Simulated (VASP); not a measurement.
# C in VASP: relaxation of the atoms with LDA

Aim: the relaxation of the atoms of C with LDA.

Program: VASP 6.6.1. These are calculated values, not measurements. Logs are shortened: lines on timing, memory, paths and dates and some standing lists are left out, and cuts for length are marked.

**1. The cell of the first run**

The cell holds a slab with vacuum, 2 atoms: a = 2.485 Å, b = 2.460 Å, c = 12.000 Å, α = 90.00°, β = 90.00°, γ = 120.33°.

**2. Relaxation of the atoms, LDA**

File INCAR:

```
SYSTEM = C
ALGO = Normal ; EDIFF = 1E-6
EDIFFG = -0.001 ; ENCUT = 520
IBRION = 2 ; ISIF = 2
ISMEAR = 0 ; KPAR = 4
LASPH = .True. ; LCHARG = .False.
LREAL = .False. ; LWAVE = .False.
NELM = 100 ; NSW = 80
PREC = Accurate ; SIGMA = 0.3
```

File KPOINTS:

```
k-points
0
Gamma
  48 48 1
  0 0 0
```

File POSCAR:

```
C
1.0
    2.4846000000      0.0000000000      0.0000000000
   -1.2423000000      2.1233920991      0.0000000000
    0.0000000000      0.0000000000     12.0000000000
C
2
Direct
    0.3333333333      0.6666666667      0.5000000000
    0.6666666667      0.3333333333      0.5000000000
```

Potentials or basis: VASP PAW LDA potentials, release 64 (C).

The run is started by

```
cat potpaw_LDA.64/C/POTCAR > POTCAR
mpirun -np 4 vasp_std > vasp.out
```

OUTCAR:

```text
SYSTEM = C
   EDIFF = 1E-6
   EDIFFG = -0.001
   ENCUT = 520
   IBRION = 2
   ISIF = 2
   ISMEAR = 0
   LASPH = .True.
   LREAL = .False.
   NELM = 100
   NSW = 80
   PREC = Accurate

 ion  position               nearest neighbor table
   1  0.333  0.667  0.500-   2 1.42   2 1.43   2 1.43
   2  0.667  0.333  0.500-   1 1.42   1 1.43   1 1.43

  Warning from LATTYP: Monoclinic adjustment (A1->A3, A2->A1, A3->A2)!
  LATTYP: Found a base centered orthorhombic cell.
 ALAT       =     2.4846000000
 B/A-ratio  =     1.7092426138
 C/A-ratio  =     4.8297512678

  Lattice vectors:

 A1 = (   1.2423000000,  -2.1233920991,   0.0000000000)
 A2 = (   1.2423000000,   2.1233920991,   0.0000000000)
 A3 = (   0.0000000000,   0.0000000000,  12.0000000000)

Analysis of symmetry for initial positions (statically):
=====================================================================
 Subroutine PRICEL returns:
 Original cell was already a primitive cell.

 Routine SETGRP: Setting up the symmetry group for a
 base centered orthorhombic supercell.

 Subroutine GETGRP returns: Found  8 space group operations
 (whereof  8 operations were pure point group operations)
 out of a pool of  8 trial point group operations.

The static configuration has the point symmetry D_2h.

Analysis of symmetry for dynamics (positions and initial velocities):
=====================================================================
 Subroutine PRICEL returns:
 Original cell was already a primitive cell.

 Routine SETGRP: Setting up the symmetry group for a
 base centered orthorhombic supercell.

 Subroutine GETGRP returns: Found  8 space group operations
 (whereof  8 operations were pure point group operations)
 out of a pool of  8 trial point group operations.

The dynamic configuration has the point symmetry D_2h.

 Subroutine INISYM returns: Found  8 space group operations
 (whereof  8 operations are pure point group operations),
 and found     1 'primitive' translations

----------------------------------------------------------------------------------------

                                     Primitive cell

  volume of cell :      63.3094

  direct lattice vectors                    reciprocal lattice vectors
     2.484600000  0.000000000  0.000000000     0.402479272  0.235472290  0.000000000
    -1.242300000  2.123392099  0.000000000     0.000000000  0.470944580  0.000000000
     0.000000000  0.000000000 12.000000000     0.000000000  0.000000000  0.083333333

  length of vectors
     2.484600000  2.460102294 12.000000000     0.466301152  0.470944580  0.083333333

  position of ions in fractional coordinates (direct lattice)
     0.333333333  0.666666667  0.500000000
     0.666666667  0.333333333  0.500000000

  ion indices of the primitive-cell ions
   primitive index   ion index
                 1           1
                 2           2

----------------------------------------------------------------------------------------

 KPOINTS: k-points

Automatic generation of k-mesh.
 Grid dimensions read from file:
 generate k-points for:   48   48    1

 Generating k-lattice:

  Cartesian coordinates                     Fractional coordinates (reciprocal lattice)
     0.008384985  0.004905673  0.000000000     0.020833333  0.000000000  0.000000000
     0.000000000  0.009811345  0.000000000     0.000000000  0.020833333  0.000000000
     0.000000000  0.000000000  0.083333333     0.000000000  0.000000000  1.000000000

  Length of vectors
     0.009714607  0.009811345  0.083333333

  Shift w.r.t. Gamma in fractional coordinates (k-lattice)
     0.000000000  0.000000000  0.000000000

 Subroutine IBZKPT returns following result:
 ===========================================

 Found    601 irreducible k-points:

 Following reciprocal coordinates:
            Coordinates               Weight
  0.000000  0.000000  0.000000      1.000000
  0.020833 -0.000000  0.000000      4.000000
  0.041667 -0.000000  0.000000      4.000000
  0.062500 -0.000000  0.000000      4.000000
  0.083333 -0.000000  0.000000      4.000000
  0.104167  0.000000  0.000000      4.000000
[... 16 lines left out ...]
  0.458333 -0.000000  0.000000      4.000000
  0.479167  0.000000  0.000000      4.000000
 [... further k-points ...]
   k-points           NKPTS =    601   k-points in BZ     NKDIM =    601   number of bands    NBANDS=      8
   number of dos      NEDOS =    301   number of ions     NIONS =      2
   total plane-waves  NPLWV =  29160
   dimension x,y,z NGX =    18 NGY =   18 NGZ =   90
   dimension x,y,z NGXF=    36 NGYF=   36 NGZF=  180
   ions per type =               2
   NGX,Y,Z   is equivalent  to a cutoff of  12.04, 12.16, 12.47 a.u.
   NGXF,Y,Z  is equivalent  to a cutoff of  24.09, 24.33, 24.94 a.u.
 SYSTEM =  C
   PREC   = accura    normal or accurate (medium, high low for compatibility)
   ISTART =      0    job   : 0-new  1-cont  2-samecut
   ICHARG =      2    charge: 1-file 2-atom 10-const
   ISPIN  =      1    spin polarized calculation?
   LNONCOLLINEAR =      F non collinear calculations
   LSORBIT =      F    spin-orbit coupling
   LASPH  =      T    aspherical Exc in radial PAW
   ENCUT  =  520.0 eV  38.22 Ry    6.18 a.u.   4.62  4.57 22.31*2*pi/ulx,y,z
   NELM   =    100;   NELMIN=  2; NELMDL= -5     # of ELM steps
   EDIFF  = 0.1E-05   stopping-criterion for ELM
   LREAL  =      F    real-space projection
   EDIFFG = -.1E-02   stopping-criterion for IOM
   NSW    =     80    number of steps for IOM
   IBRION =      2    ionic relax: 0-MD 1-quasi-New 2-CG
   NFREE  =      1    steps in history (QN), initial steepest desc. (CG)
   ISIF   =      2    stress and relaxation
   ISYM   =      2    0-nonsym 1-usesym 2-fastsym
   POTIM  = 0.5000    time-step for ionic-motion
   TEBEG  =    0.0;   TEEND  =   0.0 temperature during run
   PSTRESS=    0.0 pullay stress
   NELECT =       8.0000    total number of electrons
   NUPDOWN=      -1.0000    fix difference up-down
   EMIN   =  10.00;   EMAX   =-10.00  energy-range for DOS
   EFERMI =   0.00;   METHOD = LEGACY
   ISMEAR =     0;   SIGMA  =   0.30  broadening in eV -4-tet -1-fermi 0-gaus
   EFERMI_NEDOS =   21; number of points for ismear=-14 and -15
   IALGO  =     38    algorithm
   IMIX   =      4    mixing-type and parameters
     AMIX     =   0.40;   BMIX     =  1.00
     AMIX_MAG =   1.60;   BMIX_MAG =  1.00
  volume/ion in A,a.u.               =      31.65       213.62
  Fermi-wavevector in a.u.,A,eV,Ry     =   0.821515  1.552438  9.182395  0.674887
  Thomas-Fermi vector in A             =   1.932688
   LORBIT       =      0    0 simple, 1 ext, 2 COOP (PROOUT), +10 PAW based schemes
   GGA     = CA    functional components
   LHFCALC =     F    Hartree Fock is set to
   AEXX    =    0.0000 exact exchange contribution
   IVDW    =     0    specifies the selected vdW correction
   LEPSILON=     F    determine dielectric tensor
   LRPA    =     F    only Hartree local field effects (RPA)
 conjugate gradient relaxation of ions
 non-spin polarized calculation
 Gauss-broadening in eV      SIGMA  =   0.30
  energy-cutoff  :      520.00
  volume of cell :       63.31
 maximum number of plane-waves:      1740
   NGX =  9   NGY =  9   NGZ = 45

--------------------------------------- Ionic step        1  -------------------------------------------

 number of electron       7.9999996 magnetization

 Free energy of the ion-electron system (eV)
  ---------------------------------------------------
  ext. energy  EPLUGINS =         0.00000000
  ---------------------------------------------------
  free energy    TOTEN  =       -20.16252542 eV

  energy without entropy =      -20.16164909  energy(sigma->0) =      -20.16208726

------------------------ aborting loop because EDIFF is reached ----------------------------------------

  FORCE on cell =-STRESS in cart. coord.  units (eV):
  Direction    XX          YY          ZZ          XY          YZ          ZX
  --------------------------------------------------------------------------------------
  -------------------------------------------------------------------------------------
  Total       -1.8236184     -0.5197830     -0.0132694      0.0000000      0.0000000      0.0000000
  in kB      -46.1505236    -13.1542094     -0.3358108      0.0000000      0.0000000      0.0000000
  external PRESSURE =     -19.8801813 kB  Pullay stress =       0.0000000 kB

 VOLUME and BASIS-vectors are now :
 -----------------------------------------------------------------------------
  energy-cutoff  :      520.00
  volume of cell :       63.31
      direct lattice vectors                 reciprocal lattice vectors
     2.484600000  0.000000000  0.000000000     0.402479272  0.235472290  0.000000000
    -1.242300000  2.123392099  0.000000000     0.000000000  0.470944580  0.000000000
     0.000000000  0.000000000 12.000000000     0.000000000  0.000000000  0.083333333
[... 37 lines left out ...]
 POSITION                                       TOTAL-FORCE (eV/Angst)
 -----------------------------------------------------------------------------------
     -0.00000      1.40847      6.00000         0.000000      0.602313      0.000000
      1.24230      0.71493      6.00000         0.000000     -0.602313      0.000000
 -----------------------------------------------------------------------------------
    total drift:                               -0.000000      0.000000      0.000000

  FREE ENERGIE OF THE ION-ELECTRON SYSTEM (eV)
  ---------------------------------------------------
  free  energy   TOTEN  =       -20.1592564821 eV

  energy  without entropy=      -20.1583787841  energy(sigma->0) =      -20.15881763

--------------------------------------- Ionic step        3  -------------------------------------------

 number of electron       7.9999996 magnetization

 Free energy of the ion-electron system (eV)
  ---------------------------------------------------
  ext. energy  EPLUGINS =         0.00000000
  ---------------------------------------------------
  free energy    TOTEN  =       -20.16273004 eV

  energy without entropy =      -20.16185380  energy(sigma->0) =      -20.16229192

 E-fermi :  -1.9989     XC(G=0):  -3.6497

 val. band max:       -2.0656786013   @ k =   0.3333   0.3333   0.0000
 cond. band min:      -1.9296701698   @ k =   0.3333   0.3333   0.0000
 fundamental gap:      0.1360084315
 Fermi energy:        -1.9989395786

 k-point     1 :       0.0000    0.0000    0.0000
  band No.  band energies     occupation
      1     -21.2759      2.00000
      2      -9.6194      2.00000
      3      -5.1034      2.00000
      4      -4.9704      2.00000
      5       1.3779      0.00000
      6       2.6503      0.00000
      7       3.4468      0.00000
      8       6.1441      0.00000

 k-point     2 :       0.0208   -0.0000    0.0000
  band No.  band energies     occupation
      1     -21.2658      2.00000
      2      -9.6072      2.00000
      3      -5.1402      2.00000
      4      -4.9976      2.00000
      5       1.3916      0.00000
      6       2.6641      0.00000
      7       3.4607      0.00000
      8       6.1622      0.00000
[... 221 lines left out ...]
 k-point    23 :       0.4583   -0.0000    0.0000
  band No.  band energies     occupation
      1     -16.5978      2.00000
      2     -14.5528      2.00000
      3      -8.2756      2.00000
      4      -4.6446      2.00000
      5      -0.0669      0.00000
      6       5.6012      0.00000
      7       7.9685      0.00000
      8       9.1987      0.00000

 k-point    24 :       0.4792    0.0000    0.0000
  band No.  band energies     occupation
      1     -16.2562      2.00000
      2     -14.9392      2.00000
      3      -8.3056      2.00000
      4      -4.4606      2.00000
      5      -0.2986      0.00000
      6       5.5878      0.00000
      7       8.5619      0.00000
      8       9.7592      0.00000

 [... further k-points ...]

------------------------ aborting loop because EDIFF is reached ----------------------------------------

  FORCE on cell =-STRESS in cart. coord.  units (eV):
  Direction    XX          YY          ZZ          XY          YZ          ZX
  --------------------------------------------------------------------------------------
  -------------------------------------------------------------------------------------
  Total       -1.7970820     -0.5541853     -0.0131839      0.0000000      0.0000000      0.0000000
  in kB      -45.4789617    -14.0248328     -0.3336458      0.0000000      0.0000000      0.0000000
  external PRESSURE =     -19.9458134 kB  Pullay stress =       0.0000000 kB

 VOLUME and BASIS-vectors are now :
 -----------------------------------------------------------------------------
  energy-cutoff  :      520.00
  volume of cell :       63.31
      direct lattice vectors                 reciprocal lattice vectors
     2.484600000  0.000000000  0.000000000     0.402479272  0.235472290  0.000000000
    -1.242300000  2.123392099  0.000000000     0.000000000  0.470944580  0.000000000
     0.000000000  0.000000000 12.000000000     0.000000000  0.000000000  0.083333333

 POSITION                                       TOTAL-FORCE (eV/Angst)
 -----------------------------------------------------------------------------------
     -0.00000      1.41421      6.00000         0.000000     -0.000340      0.000000
      1.24230      0.70918      6.00000        -0.000000      0.000340     -0.000000
 -----------------------------------------------------------------------------------
    total drift:                                0.000000      0.000000      0.000000

  FREE ENERGIE OF THE ION-ELECTRON SYSTEM (eV)
  ---------------------------------------------------
  free  energy   TOTEN  =       -20.1627300441 eV

  energy  without entropy=      -20.1618537978  energy(sigma->0) =      -20.16229192

 reached required accuracy - stopping structural energy minimisation
```

Run time: 85 s. Hardware: 4 MPI ranks of Intel Xeon Platinum 8488C (Sapphire Rapids), shared host; peak memory 0.34 GiB.

Results:

```yaml
Free_energy: -20.1627 eV
Energy_gained_by_relaxing: 0.1 meV/atom
Ionic_steps: 3
```

The path:
```csv
step,energy change (eV),largest force (eV/Å),pressure (GPa)
1,0.0000,0.1478,-1.99
2,0.0033,0.6023,-2.00
3,-0.0002,0.0003,-1.99
```

Final structure:
```
CELL_PARAMETERS angstrom
2.48460 0.00000 0.00000
-1.24230 2.12339 0.00000
0.00000 0.00000 12.00000
ATOMIC_POSITIONS crystal
C 0.33301 0.66601 0.50000
C 0.66699 0.33399 0.50000
```

Caveat: so wide a smearing shifts energies and pressures; there is no dipole correction, which matters where the two faces differ.
